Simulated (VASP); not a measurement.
# PbSe (R-3m) in VASP: notebook, part 2 of 2

VASP 6.6.1. Earlier steps stand in the parts before.

## 4. Single point, r2SCAN (epitaxial 111 strain -2.0%)

Input file POSCAR:

```
PbSe
1.0
    0.0830198070      3.1099479822      3.1099479822
    3.1099479822      0.0830198070      3.1099479822
    3.1099479822      3.1099479822      0.0830198070
Pb Se
1 1
Direct
    0.0000000000      0.0000000000      0.0000000000
    0.5000000000      0.5000000000      0.5000000000
```

Input file INCAR.step1:

```
SYSTEM = PbSe
PREC = Accurate ; ENCUT = 520
ISMEAR = -1 ; SIGMA = 0.02
LREAL = .FALSE. ; LASPH = .TRUE.
NELM = 60 ; NBANDS = 17
GGA = PE ; ALGO = Normal
EDIFF = 1E-4 ; LWAVE = .TRUE.
LCHARG = .FALSE.
```

Input file INCAR.step2:

```
SYSTEM = PbSe
PREC = Accurate ; ENCUT = 520
EDIFF = 1E-6 ; ISMEAR = -1
SIGMA = 0.02 ; LREAL = .FALSE.
LASPH = .TRUE. ; NELM = 60
ALGO = Normal ; ISIF = 2
LWAVE = .FALSE. ; LCHARG = .TRUE.
METAGGA = R2SCAN ; LMIXTAU = .TRUE.
LELF = .TRUE. ; LVHAR = .TRUE.
NBANDS = 17 ; ISTART = 1
```

Input file KPOINTS:

```
regular mesh
0
G
  8 8 8
  0 0 0
```

Potentials or basis: VASP PAW PBE potentials, release 64 (Pb_d, Se).

Launch:

```bash
cat potpaw_PBE.64/Pb_d/POTCAR potpaw_PBE.64/Se/POTCAR > POTCAR
cp INCAR.step1 INCAR
mpirun -np 1 vasp_std > vasp.out
cp INCAR.step2 INCAR
mpirun -np 1 vasp_std > vasp.out
```

OUTCAR:

```text
SYSTEM = PbSe
   PREC = Accurate
   ENCUT = 520
   EDIFF = 1E-6
   ISMEAR = -1
   LREAL = .FALSE.
   LASPH = .TRUE.
   NELM = 60
   ISIF = 2
   METAGGA = R2SCAN
   ISTART = 1

 ion  position               nearest neighbor table
   1  0.000  0.000  0.000-   2 3.07   2 3.07   2 3.07   2 3.07   2 3.07   2 3.07
   2  0.500  0.500  0.500-   1 3.07   1 3.07   1 3.07   1 3.07   1 3.07   1 3.07

  LATTYP: Found a trigonal (rhomboedric) cell.
 ALAT       =     4.3989140924
 COS(alpha) =     0.5265073187

  Lattice vectors:

 A1 = (   0.0830198070,   3.1099479822,   3.1099479822)
 A2 = (   3.1099479822,   0.0830198070,   3.1099479822)
 A3 = (   3.1099479822,   3.1099479822,   0.0830198070)

Analysis of symmetry for initial positions (statically):
=====================================================================
 Subroutine PRICEL returns:
 Original cell was already a primitive cell.

 Routine SETGRP: Setting up the symmetry group for a
 trigonal (rhombohedral) supercell.

 Subroutine GETGRP returns: Found 12 space group operations
 (whereof 12 operations were pure point group operations)
 out of a pool of 12 trial point group operations.

The static configuration has the point symmetry D_3d.

Analysis of symmetry for dynamics (positions and initial velocities):
=====================================================================
 Subroutine PRICEL returns:
 Original cell was already a primitive cell.

 Routine SETGRP: Setting up the symmetry group for a
 trigonal (rhombohedral) supercell.

 Subroutine GETGRP returns: Found 12 space group operations
 (whereof 12 operations were pure point group operations)
 out of a pool of 12 trial point group operations.

The dynamic configuration has the point symmetry D_3d.

 Subroutine INISYM returns: Found 12 space group operations
 (whereof 12 operations are pure point group operations),
 and found     1 'primitive' translations
[... 110 lines left out ...]
   ISMEAR =    -1;   SIGMA  =   0.02  broadening in eV -4-tet -1-fermi 0-gaus
   EFERMI_NEDOS =   21; number of points for ismear=-14 and -15
   IALGO  =     38    algorithm
   IMIX   =      4    mixing-type and parameters
     AMIX     =   0.40;   BMIX     =  1.00
     AMIX_MAG =   1.60;   BMIX_MAG =  1.00
  volume/ion in A,a.u.               =      28.87       194.86
  Fermi-wavevector in a.u.,A,eV,Ry     =   1.149660  2.172543 17.983080  1.321719
  Thomas-Fermi vector in A             =   2.286329
   LORBIT       =      0    0 simple, 1 ext, 2 COOP (PROOUT), +10 PAW based schemes
   METAGGA = R2SCAN    functional components
   LHFCALC =     F    Hartree Fock is set to
   AEXX    =    0.0000 exact exchange contribution
   IVDW    =     0    specifies the selected vdW correction
   LEPSILON=     F    determine dielectric tensor
   LRPA    =     F    only Hartree local field effects (RPA)
 non-spin polarized calculation
  energy-cutoff  :      520.00
  volume of cell :       57.75
 maximum number of plane-waves:      1572
 NGX is ok and might be reduce to    36

 number of electron      19.9999998 magnetization

 Free energy of the ion-electron system (eV)
  ---------------------------------------------------
  ext. energy  EPLUGINS =         0.00000000
  ---------------------------------------------------
  free energy    TOTEN  =       -71.92761154 eV

  energy without entropy =      -71.92761085  energy(sigma->0) =      -71.92761120

 E-fermi :   5.1537     XC(G=0): -10.0336

 val. band max:        5.0009153652   @ k =   0.5000   0.5000   0.5000
 cond. band min:       5.3284685888   @ k =   0.5000   0.0000   0.0000
 fundamental gap:      0.3275532236
 Fermi energy:         5.1537033517

 k-point     1 :       0.0000    0.0000    0.0000
  band No.  band energies     occupation
      1     -12.6380      2.00000
      2     -12.6380      2.00000
      3     -12.6280      2.00000
      4     -12.6215      2.00000
      5     -12.6215      2.00000
      6      -9.2546      2.00000
[... 457 lines left out ...]
      4     -12.6169      2.00000
      5     -12.6050      2.00000
      6      -8.5702      2.00000
[... 9 lines left out ...]
     16      14.4646      0.00000
     17      15.9907      0.00000

 [... further k-points ...]

------------------------ aborting loop because EDIFF is reached ----------------------------------------

  FORCE on cell =-STRESS in cart. coord.  units (eV):
  Direction    XX          YY          ZZ          XY          YZ          ZX
  --------------------------------------------------------------------------------------
  -------------------------------------------------------------------------------------
  Total        0.3938131      0.3938131      0.3938131     -0.1865926     -0.1865926     -0.1865926
  in kB       10.9258435     10.9258435     10.9258435     -5.1767755     -5.1767755     -5.1767755
  external PRESSURE =      10.9258435 kB  Pullay stress =       0.0000000 kB

 VOLUME and BASIS-vectors are now :
 -----------------------------------------------------------------------------
  energy-cutoff  :      520.00
  volume of cell :       57.75
      direct lattice vectors                 reciprocal lattice vectors
     0.083019807  3.109947982  3.109947982    -0.167359711  0.163008220  0.163008220
     3.109947982  0.083019807  3.109947982     0.163008220 -0.167359711  0.163008220
     3.109947982  3.109947982  0.083019807     0.163008220  0.163008220 -0.167359711

 POSITION                                       TOTAL-FORCE (eV/Angst)
 -----------------------------------------------------------------------------------
      0.00000      0.00000      0.00000         0.000000      0.000000      0.000000
      3.15146      3.15146      3.15146         0.000000      0.000000     -0.000000
 -----------------------------------------------------------------------------------
    total drift:                               -0.000000      0.000000      0.000000

  FREE ENERGIE OF THE ION-ELECTRON SYSTEM (eV)
  ---------------------------------------------------
  free  energy   TOTEN  =       -71.9276115434 eV

  energy  without entropy=      -71.9276108529  energy(sigma->0) =      -71.92761120
```

OUTCAR.step1:

```text
SYSTEM = PbSe
   PREC = Accurate
   ENCUT = 520
   ISMEAR = -1
   LREAL = .FALSE.
   LASPH = .TRUE.
[... 702 lines left out ...]
      0.00000      0.00000      0.00000         0.000000     -0.000000      0.000000
      3.15146      3.15146      3.15146        -0.000000      0.000000     -0.000000
 -----------------------------------------------------------------------------------
    total drift:                               -0.000000      0.000000      0.000000

  FREE ENERGIE OF THE ION-ELECTRON SYSTEM (eV)
  ---------------------------------------------------
  free  energy   TOTEN  =        -8.1772239640 eV

  energy  without entropy=       -8.1770941349  energy(sigma->0) =       -8.17715905
```

OSZICAR.step1:

```text
N       E                     dE             d eps       ncg     rms          rms(c)
DAV:   1     0.157415202706E+03    0.15742E+03   -0.95297E+03  2226   0.120E+03
DAV:   2     0.285301842656E+01   -0.15456E+03   -0.14870E+03  2429   0.309E+02
DAV:   3    -0.819321349274E+01   -0.11046E+02   -0.10971E+02  2758   0.872E+01
DAV:   4    -0.846333346639E+01   -0.27012E+00   -0.26989E+00  2775   0.153E+01
DAV:   5    -0.847283629463E+01   -0.95028E-02   -0.95022E-02  3172   0.277E+00    0.276E+00
DAV:   6    -0.817900528363E+01    0.29383E+00   -0.72890E-01  3352   0.579E+00    0.155E+00
DAV:   7    -0.817422059474E+01    0.47847E-02   -0.12201E-01  2669   0.167E+00    0.857E-01
DAV:   8    -0.817766873127E+01   -0.34481E-02   -0.13681E-02  2676   0.126E+00    0.172E-01
DAV:   9    -0.817715882324E+01    0.50991E-03   -0.31335E-03  3328   0.529E-01    0.523E-02
DAV:  10    -0.817722396400E+01   -0.65141E-04   -0.24746E-04  2521   0.884E-02
   1 F= -.81772240E+01 E0= -.81771590E+01  d E =-.129829E-03
```

Wall time 2.7 min (1 thread of Intel Xeon Platinum 8488C (Sapphire Rapids), shared host); peak memory 0.25 GiB.

Results:

| Item | Value |
| --- | --- |
| Free energy | -71.9276 eV |
| Pressure | 1.1 GPa |
| Band gap on the k mesh | 0.33 eV (least direct gap 0.57 eV) |

Stress tensor (GPa, compression positive):
```
 1.09 -0.52 -0.52
-0.52  1.09 -0.52
-0.52 -0.52  1.09
```

Caveat: the cell differs from its parent crystal (epitaxial 111 strain -2.0%); the PAW data sets were made with another functional, which shifts forces and pressure a little; spin-orbit coupling is left out, which moves the levels of the heavy elements. A k mesh can miss the band edges.

## 5. Overview

```tsv
level	cell	gap on the mesh (eV)	pressure (GPa)
PBE	a = 4.399 Å, angles 58.2°, 2 atoms	0.06	2.0
PBE	a = 4.383 Å, angles 59.1°, 2 atoms	0.23	1.4
r2SCAN	a = 4.399 Å, angles 58.2°, 2 atoms	0.33	1.1
```

Alike in all rows: task single point; potentials or basis VASP PAW PBE potentials, release 64 (Pb_d, Se); no spin polarisation; k mesh 8 × 8 × 8; cutoff (eV) 520; smearing fermi-dirac 0.02 eV.

Caveats: spin-orbit coupling is left out, which moves the levels of the heavy elements; the PAW data sets were made with another functional, which shifts forces and pressure a little (at least some runs).

Total energies depend on the potentials used, so only differences within one code and one set of settings carry meaning.
